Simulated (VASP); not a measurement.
SnO, 4 atoms in the cell. The structure is tetragonal, space group P4/nmm (No. 129). The conventional cell has a = 3.749 Å, b = 3.749 Å, c = 5.284 Å, α = 90.00°, β = 90.00°, γ = 90.00°. Within 3.0 Å of Sn (site symmetry 4mm) lie 4 O at 2.27 Å. Within 3.0 Å of O (site symmetry -4m2) lie 4 Sn at 2.27 Å and 4 O at 2.65 Å. 

| Quantity | Value |
| --- | --- |
| Program | VASP 6.6.1 |
| Task | single point |
| Functional | PBEsol |
| Potentials or basis | VASP PAW PBE potentials, release 64 (Sn_d, O) |
| Cutoff | 520 eV |
| k mesh | 12 × 12 × 10 |
| Occupations | gaussian, width 0.15 eV |
| Spin | no spin polarisation |
| Dipole correction | no |
| Further INCAR settings | ALGO = Fast; EDIFF = 1e-07; NBANDS = 28 |

Potentials or basis: VASP PAW PBE potentials, release 64 (Sn_d, O).

The run is started by

```bash
$ cat potpaw_PBE.64/Sn_d/POTCAR potpaw_PBE.64/O/POTCAR > POTCAR
$ mpirun -np 1 vasp_std > vasp.out
```

Hardware: 1 thread of Oxide Virtual Turin-like Processor, on a shared host.

Task: How long does it take, and how much memory?

Result: It took 7.4 min on 1 thread of Oxide Virtual Turin-like Processor, with other jobs on the host, peak memory 0.35 GiB. Counts: scf iterations 17, k points 168.
